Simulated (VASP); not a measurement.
# CaS (Fm-3m) in VASP: elastic constants with PBE

Aim: the elastic constants of CaS with PBE.

Program: VASP 6.6.1. These are calculated values, not measurements. Logs are shortened: lines on timing, memory, paths and dates and some standing lists are left out, and cuts for length are marked.

**1. The cell of the first run**

Symmetry: Fm-3m, No. 225, cubic system. The conventional cell has a = 5.696 Å, b = 5.696 Å, c = 5.696 Å, α = 90.00°, β = 90.00°, γ = 90.00°. Ca (site symmetry m-3m) has 6 S at 2.85 Å within 3.8 Å. Within 3.8 Å of S (site symmetry m-3m) lie 6 Ca at 2.85 Å.

**2. Elastic constants, PBE**

Input file INCAR:

```
SYSTEM = CaS
PREC = Accurate
ENCUT = 500
EDIFF = 1E-8
ISMEAR = 0
SIGMA = 0.01
LREAL = .False.
LASPH = .True.
NELM = 120
ALGO = Normal
ISIF = 3
LWAVE = .False.
LCHARG = .False.
GGA = PE
IBRION = 6
NFREE = 2
POTIM = 0.015
NSW = 1
GGA_COMPAT = .False.
```

Input file KPOINTS:

```
Automatic mesh
0
Gamma
  8 8 8
  0 0 0
```

Input file POSCAR:

```
CaS
1.0
    0.0000000000      2.8478000000      2.8478000000
    2.8478000000      0.0000000000      2.8478000000
    2.8478000000      2.8478000000      0.0000000000
Ca S
1 1
Direct
    0.0000000000      0.0000000000      0.0000000000
    0.5000000000      0.5000000000      0.5000000000
```

Potentials or basis: VASP PAW PBE potentials, release 64 (Ca_sv, S).

Run with:

```sh
$ cat potpaw_PBE.64/Ca_sv/POTCAR potpaw_PBE.64/S/POTCAR > POTCAR
$ mpirun -np 1 vasp_std > vasp.out
```

OUTCAR:

```text
SYSTEM = CaS
   PREC = Accurate
   ENCUT = 500
   EDIFF = 1E-8
   ISMEAR = 0
   LREAL = .False.
   LASPH = .True.
   NELM = 120
   ISIF = 3
   GGA = PE
   IBRION = 6
   NFREE = 2
   POTIM = 0.015
   NSW = 1

 ion  position               nearest neighbor table
   1  0.000  0.000  0.000-   2 2.85   2 2.85   2 2.85   2 2.85   2 2.85   2 2.85
   2  0.500  0.500  0.500-   1 2.85   1 2.85   1 2.85   1 2.85   1 2.85   1 2.85

  LATTYP: Found a face centered cubic cell.
 ALAT       =     5.6956000000

  Lattice vectors:

 A1 = (   0.0000000000,   2.8478000000,   2.8478000000)
 A2 = (   2.8478000000,   0.0000000000,   2.8478000000)
 A3 = (   2.8478000000,   2.8478000000,   0.0000000000)

Analysis of symmetry for initial positions (statically):
=====================================================================
 Subroutine PRICEL returns:
 Original cell was already a primitive cell.

 Routine SETGRP: Setting up the symmetry group for a
 face centered cubic supercell.

 Subroutine GETGRP returns: Found 48 space group operations
 (whereof 48 operations were pure point group operations)
 out of a pool of 48 trial point group operations.

The static configuration has the point symmetry O_h .

Analysis of symmetry for dynamics (positions and initial velocities):
=====================================================================
 Subroutine PRICEL returns:
 Original cell was already a primitive cell.

 Routine SETGRP: Setting up the symmetry group for a
 face centered cubic supercell.

 Subroutine GETGRP returns: Found 48 space group operations
 (whereof 48 operations were pure point group operations)
 out of a pool of 48 trial point group operations.

The dynamic configuration has the point symmetry O_h .

 Subroutine INISYM returns: Found 48 space group operations
 (whereof 48 operations are pure point group operations),
 and found     1 'primitive' translations

----------------------------------------------------------------------------------------

                                     Primitive cell

  volume of cell :      46.1911

  direct lattice vectors                    reciprocal lattice vectors
     0.000000000  2.847800000  2.847800000    -0.175574127  0.175574127  0.175574127
     2.847800000  0.000000000  2.847800000     0.175574127 -0.175574127  0.175574127
     2.847800000  2.847800000  0.000000000     0.175574127  0.175574127 -0.175574127

  length of vectors
     4.027397383  4.027397383  4.027397383     0.304103309  0.304103309  0.304103309

  position of ions in fractional coordinates (direct lattice)
     0.000000000  0.000000000  0.000000000
     0.500000000  0.500000000  0.500000000

  ion indices of the primitive-cell ions
   primitive index   ion index
                 1           1
                 2           2

----------------------------------------------------------------------------------------

 KPOINTS: Automatic mesh

Automatic generation of k-mesh.
 Grid dimensions read from file:
 generate k-points for:    8    8    8

 Generating k-lattice:

  Cartesian coordinates                     Fractional coordinates (reciprocal lattice)
    -0.021946766  0.021946766  0.021946766     0.125000000  0.000000000  0.000000000
[... 112 lines left out ...]

  FORCE on cell =-STRESS in cart. coord.  units (eV):
  Direction    XX          YY          ZZ          XY          YZ          ZX
  --------------------------------------------------------------------------------------
  -------------------------------------------------------------------------------------
  Total        0.1851205      0.1851205      0.1851205      0.0000000      0.0000000     -0.0000000
  in kB        6.4210596      6.4210596      6.4210596      0.0000000      0.0000000     -0.0000000
  external PRESSURE =       6.4210596 kB  Pullay stress =       0.0000000 kB
[... 89 lines left out ...]
  FREE ENERGIE OF THE ION-ELECTRON SYSTEM (eV)
  ---------------------------------------------------
  free  energy   TOTEN  =       -10.3564971186 eV

  energy  without entropy=      -10.3564971186  energy(sigma->0) =      -10.35649712

[... ionic steps 4 to 14 ...]

--------------------------------------- Ionic step       15  -------------------------------------------

 number of electron      16.0000003 magnetization

------------------------ aborting loop because EDIFF is reached ----------------------------------------
[... 67 lines left out ...]
--------------------------------------- Ionic step       17  -------------------------------------------

 number of electron      16.0000003 magnetization

 Free energy of the ion-electron system (eV)
  ---------------------------------------------------
  ext. energy  EPLUGINS =         0.00000000
  ---------------------------------------------------
  free energy    TOTEN  =       -10.36340861 eV

  energy without entropy =      -10.36340861  energy(sigma->0) =      -10.36340861

 E-fermi :   2.7820     XC(G=0):  -9.3138

 val. band max:        2.7254631909   @ k =   0.0000   0.0000   0.0000
 cond. band min:       5.0837755089   @ k =   0.0000   0.5000   0.5000
 fundamental gap:      2.3583123180
 Fermi energy:         2.7819674058

 k-point     1 :       0.0000    0.0000    0.0000
  band No.  band energies     occupation
      1     -36.4729      2.00000
      2     -17.4528      2.00000
      3     -17.4528      2.00000
      4     -17.4528      2.00000
      5      -8.5989      2.00000
      6       2.7253      2.00000
      7       2.7255      2.00000
      8       2.7255      2.00000
      9       6.8714      0.00000
     10       6.8907      0.00000
     11       6.8911      0.00000
     12       6.8911      0.00000
[... 331 lines left out ...]
 k-point    24 :      -0.3750    0.2500    0.1250
  band No.  band energies     occupation
      1     -36.4597      2.00000
      2     -17.5885      2.00000
      3     -17.5022      2.00000
      4     -17.4789      2.00000
      5      -7.8238      2.00000
      6       0.0985      2.00000
      7       1.2315      2.00000
      8       1.5600      2.00000
      9       7.7072      0.00000
     10       8.0297      0.00000
     11       9.1642      0.00000
     12       9.4800      0.00000

 [... further k-points ...]

------------------------ aborting loop because EDIFF is reached ----------------------------------------

  FORCE on cell =-STRESS in cart. coord.  units (eV):
  Direction    XX          YY          ZZ          XY          YZ          ZX
  --------------------------------------------------------------------------------------
  -------------------------------------------------------------------------------------
  Total        0.1899358      0.1848203      0.1848203      0.0000000      0.0000000      0.0000000
  in kB        6.5880807      6.4106461      6.4106461      0.0000000      0.0000000      0.0000000
  external PRESSURE =       6.4697910 kB  Pullay stress =       0.0000000 kB
[... 17 lines left out ...]
  FREE ENERGIE OF THE ION-ELECTRON SYSTEM (eV)
  ---------------------------------------------------
  free  energy   TOTEN  =       -10.3634086051 eV

  energy  without entropy=      -10.3634086051  energy(sigma->0) =      -10.36340861

 INTERNAL STRAIN TENSORS FROM STRAINED CELLS
 ============================================

 INTERNAL STRAIN TENSOR FOR ION    1 for displacements in x,y,z  (eV/Angst):
          X           Y           Z          XY          YZ          ZX
  --------------------------------------------------------------------------------
  x     0.00000     0.00000    -0.00000     0.00000     0.00000     0.00000
  y     0.00000     0.00000     0.00000     0.00000     0.00000    -0.00000
  z    -0.00000    -0.00000     0.00000     0.00000    -0.00000     0.00000

 INTERNAL STRAIN TENSORS FROM DISPLACED ATOMS
 ============================================

 INTERNAL STRAIN TENSOR FOR ION    1 for displacements in x,y,z  (eV/Angst):
          X           Y           Z          XY          YZ          ZX
  --------------------------------------------------------------------------------
  x     0.00000     0.00000     0.00000     0.00000     0.00000     0.00000
  y     0.00000     0.00000     0.00000     0.00000     0.00000     0.00000
  z     0.00000     0.00000     0.00000     0.00000     0.00000     0.00000

 INTERNAL STRAIN TENSOR FOR ION    2 for displacements in x,y,z  (eV/Angst):
          X           Y           Z          XY          YZ          ZX
  --------------------------------------------------------------------------------
  x     0.00000     0.00000     0.00000     0.00000     0.00000     0.00000
  y     0.00000     0.00000     0.00000     0.00000     0.00000     0.00000
  z     0.00000     0.00000     0.00000     0.00000     0.00000     0.00000

 Eigenvectors and eigenvalues of the dynamical matrix
 ----------------------------------------------------

   1 f  =    6.625988 THz    41.632312 2PiTHz  221.019177 cm-1    27.402873 meV
             X         Y         Z           dx          dy          dz
      0.000000  0.000000  0.000000     0.000000    0.666693    0.000000
      2.847800  2.847800  2.847800     0.000000   -0.745333    0.000000
[... 21 lines left out ...]
   6 f/i=    0.000047 THz     0.000294 2PiTHz    0.001559 cm-1     0.000193 meV
             X         Y         Z           dx          dy          dz
      0.000000  0.000000  0.000000     0.000000    0.000000    0.745333
      2.847800  2.847800  2.847800     0.000000    0.000000    0.666693

--------------------------------------------------------------------------------------------------------

 ELASTIC MODULI CONTR FROM IONIC RELAXATION (kBar)
 Direction    XX          YY          ZZ          XY          YZ          ZX
 --------------------------------------------------------------------------------
 XX           0.0000      0.0000      0.0000      0.0000      0.0000      0.0000
 YY           0.0000      0.0000      0.0000      0.0000      0.0000      0.0000
 ZZ           0.0000      0.0000      0.0000      0.0000      0.0000      0.0000
 XY           0.0000      0.0000      0.0000      0.0000      0.0000      0.0000
 YZ           0.0000      0.0000      0.0000      0.0000      0.0000      0.0000
 ZX           0.0000      0.0000      0.0000      0.0000      0.0000      0.0000
 --------------------------------------------------------------------------------

 TOTAL ELASTIC MODULI (kBar)
 Direction    XX          YY          ZZ          XY          YZ          ZX
 --------------------------------------------------------------------------------
 XX        1300.9951    238.8113    238.8113      0.0000      0.0000     -0.0000
 YY         238.8113   1300.9951    238.8113      0.0000      0.0000      0.0000
 ZZ         238.8113    238.8113   1300.9951      0.0000      0.0000      0.0000
 XY           0.0000      0.0000      0.0000    336.5205      0.0000     -0.0000
 YZ           0.0000      0.0000      0.0000      0.0000    336.5205      0.0000
 ZX          -0.0000      0.0000      0.0000     -0.0000      0.0000    336.5205
 --------------------------------------------------------------------------------
```

Wall time 15 min (1 thread of AMD EPYC 7R13, shared host); peak memory 0.27 GiB.

What came out:

* Elastic constants C11, C12, C44: 131, 25, 34 GPa
* Voigt bulk modulus: 60 GPa
* Highest phonon frequency at Γ, LO-TO splitting left out: 221 cm⁻¹

Phonon frequencies in cm⁻¹ (negative: imaginary):
```
              q point        frequencies
(0.000, 0.000, 0.000)  0 0 0 221 221 221
```

Elastic tensor in Voigt notation (GPa, in the Cartesian axes of the cell as first typed):
```
131  25  25   0   0   0
 25 131  25   0   0   0
 25  25 131   0   0   0
  0   0   0  34   0   0
  0   0   0   0  34   0
  0   0   0   0   0  34
```

Clamped-ion elastic tensor (GPa):
```
131  25  25   0   0   0
 25 131  25   0   0   0
 25  25 131   0   0   0
  0   0   0  34   0   0
  0   0   0   0  34   0
  0   0   0   0   0  34
```

On the elastic constants: the cell is under a pressure of 0.64 GPa, the mean of the first three numbers on OUTCAR's first "in kB" line. With IBRION = 6, VASP's tables follow a convention in which the nine constants of the upper-left block (C11, C12, …, C33) lack the cell's pressure, while stability, moduli and sound speeds follow from the slopes of stress against strain, which include it. So 0.64 GPa was added to those nine, and the others, such as C44, are unchanged. That makes C11 131 GPa in place of 130, and the Voigt bulk modulus 60 GPa in place of 59. The table in the OUTCAR excerpt is as VASP printed it.
